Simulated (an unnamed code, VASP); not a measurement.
**Be2ZnTe2Se in VASP and in the unnamed code**

```xyz
6
Lattice="3.7488 0.0000 0.0000 0.0000 3.7488 0.0000 0.0000 0.0000 11.4873" Properties=species:S:1:pos:R:3 pbc="T T T"
Be    1.8744    0.0000    0.2026
Be    0.0000    1.8744    0.2026
Zn    0.0000    0.0000    5.3135
Te    1.8744    1.8744   10.1078
Te    0.0000    0.0000    1.7811
Se    1.8744    1.8744    5.3671
```

Change from the starting cell: species swapped into the LaYMn2Si2 type (P4mm, No. 99).

Alike in both runs: functional PBE; k mesh 10 × 10 × 4; occupations gaussian, width 0.1 eV; no spin polarisation.

The unnamed code relaxed the structure, and its values are those at the end. VASP's run is a single point on that final structure, the one shown.

|  | VASP | unnamed code |
| --- | --- | --- |
| version | VASP 6.6.1 | unnamed code |
| potentials or method | VASP PAW PBE potentials, release 64 (Be, Zn, Te, Se) | scalar-relativistic, plane waves, PAW |
| plane-wave cutoff (eV) | 520 | 420 |
| valence electrons in the cell | 34 | 64 |

```csv
,VASP,unnamed code,unnamed code less VASP
gap on the k mesh at the Fermi level (eV),none,none,-
pressure (GPa),0.2,0.0,-0.13
rms of the force components (eV/Å),0.021,0.002,-0.0183
```

A gap of «none» marks a metal or a gap that the smearing closes. The functional is the same, so the differences come from potentials, cutoffs and numerics. VASP's potentials hold 34 valence electrons a cell and the unnamed code's 64, so a difference there can come from the potentials and not from the codes.

Neither program's run includes spin-orbit coupling.

How long it took:

- unnamed code: 13 min of wall time on 1 thread of an AMD EPYC (Zen 3), started by `dft run input.yaml --threads 1 --pin off --max-ram 2560MiB --backend cpu --events-out ev --progress --plain --runs-dir out`.

Each time is that of a single run on a host shared with other jobs, which can slow it. The unnamed code's time covers its whole relaxation, of 8 steps. The unnamed code was a development build. These times show the scale of the cost.
